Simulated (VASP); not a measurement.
# MoS2 in VASP: relaxation of shape and atoms at fixed volume with PBEsol

Aim: the relaxation of shape and atoms at fixed volume of MoS2 with PBEsol.

All numbers are computed with VASP 6.6.1; they aren't measurements. Logs are shortened: lines on timing, memory, paths and dates and some standing lists are left out, and cuts for length are marked.

## (1) The cell of the first run

The cell holds a slab with vacuum, 12 atoms: a = 3.172 Å, b = 3.172 Å, c = 35.412 Å, α = 90.00°, β = 90.00°, γ = 120.00°.

## (2) Relaxation of shape and atoms at fixed volume, PBEsol (25.71 Å³/atom)

The input, INCAR:

```
ALGO = Normal
EDIFF = 1E-6
EDIFFG = -0.01
ENCUT = 600
GGA = PS
IBRION = 2
ISIF = 4
ISMEAR = 0
KPAR = 4
LASPH = T
LCHARG = F
LREAL = F
LWAVE = F
NELM = 80
NSW = 50
PREC = Accurate
SIGMA = 0.02
```

The input, KPOINTS:

```
k-points
0
Gamma
  12 12 1
```

The input, POSCAR:

```
MoS2
1.0
    3.1719575857      0.0000000000      0.0000000000
   -1.5859787929      2.7469958490      0.0000000000
    0.0000000000      0.0000000000     35.4120299836
Mo S
4 8
Direct
    0.6666666667      0.3333333333      0.9101604177
    0.6666666667      0.3333333333      0.2689579066
    0.3333333333      0.6666666667      0.7310420934
    0.3333333333      0.6666666667      0.0898395823
    0.3333333333      0.6666666667      0.9546050736
    0.3333333333      0.6666666667      0.3133692912
    0.6666666667      0.3333333333      0.7754940347
    0.6666666667      0.3333333333      0.1342851563
    0.3333333333      0.6666666667      0.8657148437
    0.3333333333      0.6666666667      0.2245059653
    0.6666666667      0.3333333333      0.6866307088
    0.6666666667      0.3333333333      0.0453949264
```

Potentials or basis: VASP PAW PBE potentials, release 64 (Mo_sv, S).

Started as:

```sh
cat potpaw_PBE.64/Mo_sv/POTCAR potpaw_PBE.64/S/POTCAR > POTCAR
mpirun -np 4 vasp_std > vasp.out
```

OUTCAR:

```text
EDIFF = 1E-6
   EDIFFG = -0.01
   ENCUT = 600
   GGA = PS
   IBRION = 2
   ISIF = 4
   ISMEAR = 0
   LASPH = T
   LREAL = F
   NELM = 80
   NSW = 50
   PREC = Accurate

 ion  position               nearest neighbor table
   1  0.667  0.333  0.910-   5 2.41   5 2.41   5 2.41   9 2.41   9 2.41   9 2.41
   2  0.667  0.333  0.269-   6 2.41   6 2.41   6 2.41  10 2.41  10 2.41  10 2.41
   3  0.333  0.667  0.731-  11 2.41  11 2.41  11 2.41   7 2.41   7 2.41   7 2.41
   4  0.333  0.667  0.090-  12 2.41  12 2.41  12 2.41   8 2.41   8 2.41   8 2.41
   5  0.333  0.667  0.955-   1 2.41   1 2.41   1 2.41
   6  0.333  0.667  0.313-   2 2.41   2 2.41   2 2.41
   7  0.667  0.333  0.775-   3 2.41   3 2.41   3 2.41
   8  0.667  0.333  0.134-   4 2.41   4 2.41   4 2.41
   9  0.333  0.667  0.866-   1 2.41   1 2.41   1 2.41
  10  0.333  0.667  0.225-   2 2.41   2 2.41   2 2.41
  11  0.667  0.333  0.687-   3 2.41   3 2.41   3 2.41
  12  0.667  0.333  0.045-   4 2.41   4 2.41   4 2.41

  LATTYP: Found a hexagonal cell.
 ALAT       =     3.1719575857
 C/A-ratio  =    11.1640931591

  Lattice vectors:

 A1 = (   3.1719575857,   0.0000000000,   0.0000000000)
 A2 = (  -1.5859787929,   2.7469958490,   0.0000000000)
 A3 = (   0.0000000000,   0.0000000000,  35.4120299836)

Analysis of symmetry for initial positions (statically):
=====================================================================
 Subroutine PRICEL returns:
 Original cell was already a primitive cell.

 Routine SETGRP: Setting up the symmetry group for a
 hexagonal supercell.

 Subroutine GETGRP returns: Found 12 space group operations
 (whereof 12 operations were pure point group operations)
 out of a pool of 24 trial point group operations.

The static configuration has the point symmetry D_3d.

Analysis of symmetry for dynamics (positions and initial velocities):
=====================================================================
 Subroutine PRICEL returns:
 Original cell was already a primitive cell.

 Routine SETGRP: Setting up the symmetry group for a
 hexagonal supercell.

 Subroutine GETGRP returns: Found 12 space group operations
 (whereof 12 operations were pure point group operations)
 out of a pool of 24 trial point group operations.

The dynamic configuration has the point symmetry D_3d.

 Subroutine INISYM returns: Found 12 space group operations
 (whereof 12 operations are pure point group operations),
 and found     1 'primitive' translations

----------------------------------------------------------------------------------------

                                     Primitive cell

  volume of cell :     308.5576

  direct lattice vectors                    reciprocal lattice vectors
     3.171957586  0.000000000  0.000000000     0.315262728  0.182017021  0.000000000
    -1.585978793  2.746995849  0.000000000     0.000000000  0.364034041  0.000000000
     0.000000000  0.000000000 35.412029984     0.000000000  0.000000000  0.028238991

  length of vectors
     3.171957586  3.171957586 35.412029984     0.364034041  0.364034041  0.028238991

  position of ions in fractional coordinates (direct lattice)
     0.666666667  0.333333333  0.910160418
     0.666666667  0.333333333  0.268957907
     0.333333333  0.666666667  0.731042093
     0.333333333  0.666666667  0.089839582
     0.333333333  0.666666667  0.954605074
     0.333333333  0.666666667  0.313369291
     0.666666667  0.333333333  0.775494035
     0.666666667  0.333333333  0.134285156
     0.333333333  0.666666667  0.865714844
     0.333333333  0.666666667  0.224505965
     0.666666667  0.333333333  0.686630709
     0.666666667  0.333333333  0.045394926

  ion indices of the primitive-cell ions
   primitive index   ion index
                 1           1
                 2           2
                 3           3
                 4           4
                 5           5
                 6           6
                 7           7
                 8           8
                 9           9
                10          10
                11          11
                12          12

----------------------------------------------------------------------------------------

 KPOINTS: k-points

Automatic generation of k-mesh.
 Grid dimensions read from file:
 generate k-points for:   12   12    1

 Generating k-lattice:

  Cartesian coordinates                     Fractional coordinates (reciprocal lattice)
     0.026271894  0.015168085  0.000000000     0.083333333  0.000000000  0.000000000
     0.000000000  0.030336170  0.000000000     0.000000000  0.083333333  0.000000000
     0.000000000  0.000000000  0.028238991     0.000000000  0.000000000  1.000000000

  Length of vectors
     0.030336170  0.030336170  0.028238991

  Shift w.r.t. Gamma in fractional coordinates (k-lattice)
     0.000000000  0.000000000  0.000000000

 Subroutine IBZKPT returns following result:
 ===========================================

 Found     19 irreducible k-points:

 Following reciprocal coordinates:
            Coordinates               Weight
  0.000000  0.000000  0.000000      1.000000
  0.083333  0.000000  0.000000      6.000000
  0.166667  0.000000  0.000000      6.000000
  0.250000  0.000000  0.000000      6.000000
  0.333333  0.000000  0.000000      6.000000
  0.416667  0.000000  0.000000      6.000000
[... 11 lines left out ...]
  0.333333  0.250000  0.000000     12.000000
  0.333333  0.333333  0.000000      2.000000
   k-points           NKPTS =     19   k-points in BZ     NKDIM =     19   number of bands    NBANDS=     62
   number of dos      NEDOS =    301   number of ions     NIONS =     12
   total plane-waves  NPLWV = 225792
   dimension x,y,z NGX =    28 NGY =   28 NGZ =  288
   dimension x,y,z NGXF=    56 NGYF=   56 NGZF=  576
   ions per type =               4   8
   NGX,Y,Z   is equivalent  to a cutoff of  14.68, 14.68, 13.52 a.u.
   NGXF,Y,Z  is equivalent  to a cutoff of  29.35, 29.35, 27.04 a.u.
 SYSTEM =  unknown system
   PREC   = accura    normal or accurate (medium, high low for compatibility)
   ISTART =      0    job   : 0-new  1-cont  2-samecut
   ICHARG =      2    charge: 1-file 2-atom 10-const
   ISPIN  =      1    spin polarized calculation?
   LNONCOLLINEAR =      F non collinear calculations
   LSORBIT =      F    spin-orbit coupling
   LASPH  =      T    aspherical Exc in radial PAW
   ENCUT  =  600.0 eV  44.10 Ry    6.64 a.u.   6.34  6.34 70.73*2*pi/ulx,y,z
   NELM   =     80;   NELMIN=  2; NELMDL= -5     # of ELM steps
   EDIFF  = 0.1E-05   stopping-criterion for ELM
   LREAL  =      F    real-space projection
   EDIFFG = -.1E-01   stopping-criterion for IOM
   NSW    =     50    number of steps for IOM
   IBRION =      2    ionic relax: 0-MD 1-quasi-New 2-CG
   NFREE  =      1    steps in history (QN), initial steepest desc. (CG)
   ISIF   =      4    stress and relaxation
   ISYM   =      2    0-nonsym 1-usesym 2-fastsym
   POTIM  = 0.5000    time-step for ionic-motion
   TEBEG  =    0.0;   TEEND  =   0.0 temperature during run
   PSTRESS=    0.0 pullay stress
   NELECT =     104.0000    total number of electrons
   NUPDOWN=      -1.0000    fix difference up-down
   EMIN   =  10.00;   EMAX   =-10.00  energy-range for DOS
   EFERMI =   0.00;   METHOD = LEGACY
   ISMEAR =     0;   SIGMA  =   0.02  broadening in eV -4-tet -1-fermi 0-gaus
   EFERMI_NEDOS =   21; number of points for ismear=-14 and -15
   IALGO  =     38    algorithm
   IMIX   =      4    mixing-type and parameters
     AMIX     =   0.40;   BMIX     =  1.00
     AMIX_MAG =   1.60;   BMIX_MAG =  1.00
  volume/ion in A,a.u.               =      25.71       173.52
  Fermi-wavevector in a.u.,A,eV,Ry     =   1.139306  2.152977 17.660622  1.298019
  Thomas-Fermi vector in A             =   2.276010
   LORBIT       =      0    0 simple, 1 ext, 2 COOP (PROOUT), +10 PAW based schemes
   GGA     = PS    functional components
   LHFCALC =     F    Hartree Fock is set to
   AEXX    =    0.0000 exact exchange contribution
   IVDW    =     0    specifies the selected vdW correction
   LEPSILON=     F    determine dielectric tensor
   LRPA    =     F    only Hartree local field effects (RPA)
 conjugate gradient relaxation of ions
 non-spin polarized calculation
 Gauss-broadening in eV      SIGMA  =   0.02
  energy-cutoff  :      600.00
  volume of cell :      308.56
 maximum number of plane-waves:     10359
 NGX is ok and might be reduce to    28

--------------------------------------- Ionic step        1  -------------------------------------------

 number of electron     103.9999992 magnetization

 Free energy of the ion-electron system (eV)
  ---------------------------------------------------
  ext. energy  EPLUGINS =         0.00000000
  ---------------------------------------------------
  free energy    TOTEN  =       -93.70521945 eV

  energy without entropy =      -93.70521945  energy(sigma->0) =      -93.70521945

------------------------ aborting loop because EDIFF is reached ----------------------------------------

  FORCE on cell =-STRESS in cart. coord.  units (eV):
  Direction    XX          YY          ZZ          XY          YZ          ZX
  --------------------------------------------------------------------------------------
  -------------------------------------------------------------------------------------
  Total       -5.5809734     -5.5809734     -6.0866004      0.0000000      0.0000000     -0.0000000
  in kB      -28.9790628    -28.9790628    -31.6045182      0.0000000      0.0000000     -0.0000000
  external PRESSURE =     -29.8542146 kB  Pullay stress =       0.0000000 kB
[... 353 lines left out ...]
  energy  without entropy=      -93.7813767726  energy(sigma->0) =      -93.78137677

--------------------------------------- Ionic step        9  -------------------------------------------

 number of electron     103.9999999 magnetization

 Free energy of the ion-electron system (eV)
  ---------------------------------------------------
  ext. energy  EPLUGINS =         0.00000000
  ---------------------------------------------------
  free energy    TOTEN  =       -93.78139853 eV

  energy without entropy =      -93.78139853  energy(sigma->0) =      -93.78139853

 E-fermi :   3.3859     XC(G=0):  -7.9163

 val. band max:        3.2798317492   @ k =   0.0000   0.0000   0.0000
 cond. band min:       4.5364050217   @ k =   0.1667   0.1667   0.0000
 fundamental gap:      1.2565732725
 Fermi energy:         3.3858525393

 k-point     1 :       0.0000    0.0000    0.0000
  band No.  band energies     occupation
      1     -57.8504      2.00000
      2     -57.8504      2.00000
      3     -57.8493      2.00000
      4     -57.8493      2.00000
      5     -32.0601      2.00000
      6     -32.0601      2.00000
[... 1263 lines left out ...]
  FREE ENERGIE OF THE ION-ELECTRON SYSTEM (eV)
  ---------------------------------------------------
  free  energy   TOTEN  =       -93.7813985255 eV

  energy  without entropy=      -93.7813985255  energy(sigma->0) =      -93.78139853

 reached required accuracy - stopping structural energy minimisation
```

Wall time 36 min (4 MPI ranks of Oxide Virtual Turin-like, shared host); peak memory 0.74 GiB.

What came out:

```
Free energy                  : -93.7814 eV
Energy gained by relaxing    : 6.3 meV/atom
Ionic steps                  : 9
Largest force after relaxing : 0.009 eV/Å
Band gap on the k mesh       : 1.26 eV (least direct gap 1.76 eV)
```

Forces in eV/Å, atoms in the order of the input:
```
Mo   0.000  0.000  0.000
Mo   0.000  0.000 -0.003
Mo   0.000  0.000  0.003
Mo   0.000  0.000  0.000
S    0.000  0.000 -0.001
S    0.000  0.000 -0.009
S    0.000  0.000  0.005
S    0.000  0.000 -0.002
S    0.000  0.000  0.002
S    0.000  0.000 -0.005
S    0.000  0.000  0.009
S    0.000  0.000  0.001
```

Step by step:
```tsv
step	energy change (eV)	largest force (eV/Å)	pressure (GPa)	volume (Å³)
1	0.0000	0.4709	-2.99	308.56
2	-0.0422	0.0231	-1.47	308.56
3	-0.0422	0.0263	-1.48	308.56
4	-0.0662	0.0144	-0.90	308.56
5	-0.0761	0.0309	-0.20	308.56
6	-0.0761	0.0322	-0.17	308.56
7	-0.0761	0.0415	-0.26	308.56
8	-0.0762	0.0136	-0.21	308.56
9	-0.0762	0.0088	-0.24	308.56
```

Final structure:
```
CELL_PARAMETERS angstrom
3.14413 0.00000 0.00000
-1.57206 2.72290 0.00000
0.00000 0.00000 36.04166
ATOMIC_POSITIONS crystal
Mo 0.66667 0.33333 0.91017
Mo 0.66667 0.33333 0.26892
Mo 0.33333 0.66667 0.73108
Mo 0.33333 0.66667 0.08983
S 0.33333 0.66667 0.95342
S 0.33333 0.66667 0.31214
S 0.66667 0.33333 0.77432
S 0.66667 0.33333 0.13308
S 0.33333 0.66667 0.86692
S 0.33333 0.66667 0.22568
S 0.66667 0.33333 0.68786
S 0.66667 0.33333 0.04658
```

Caveat: there is no dipole correction, which matters where the two faces differ; the relaxation moved the vacuum too, so the length across it says nothing of the material; the PAW data sets were made with another functional, which shifts forces and pressure a little.
